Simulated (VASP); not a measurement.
Si2P3: single point with PBE

Crystal: Si2P3.

```xyz
5
Lattice="3.4621 0.0000 0.0000 -1.7311 2.9983 0.0000 0.0000 0.0000 7.9451" Properties=species:S:1:pos:R:3 pbc="T T T"
Si    1.7311    0.9994    6.3868
Si    0.0000    1.9989    1.5583
P     1.7311    0.9994    2.7529
P     0.0000    1.9989    5.1922
P     0.0000    0.0000    0.0000
```

The cell was built from a structure type or drawn by symmetry, and may not be a known phase.

- Program: VASP 6.6.1
- Task: single point
- Functional: PBE
- Potentials or basis: VASP PAW PBE potentials, release 64 (Si, P)
- Cutoff: 500 eV
- k mesh: 5 × 5 × 3
- Occupations: gaussian, width 0.2 eV
- Spin: no spin polarisation
- Dipole correction: no
- Further INCAR settings: ALGO = Normal; EDIFF = 1e-06; NBANDS = 20

| Quantity | Value |
| --- | --- |
| Pressure | -0.2 GPa |
| Largest force | 0.075 eV/Å |
| Band gap on the k mesh | zero (an odd number of electrons rules out a gap without spin polarisation) |

Forces in eV/Å, atoms in the order of the input:
```
Si   0.000  0.000 -0.075
Si   0.000  0.000  0.075
P    0.000  0.000 -0.075
P    0.000  0.000  0.075
P    0.000  0.000  0.000
```

Stress tensor (GPa, compression positive):
```
-0.12  0.00  0.00
 0.00 -0.12  0.00
 0.00  0.00 -0.37
```

Levels at points of the mesh, in eV from the Fermi level:
| k point | band 9 | band 10 | band 11 | band 12 | band 13 | band 14 |
| --- | --- | --- | --- | --- | --- | --- |
| (0.00, 0.00, 0.00) | -0.38 | -0.07 | -0.07 | 1.56 | 2.90 | 2.94 |

It took 28 s on 1 thread of AMD EPYC 7R43 64-Core Processor (Zen 3), on a shared host, peak memory 0.16 GiB.

Caveat: the k points lie up to 0.42 Å⁻¹ apart, too coarse for converged energies and pressures of a metal.
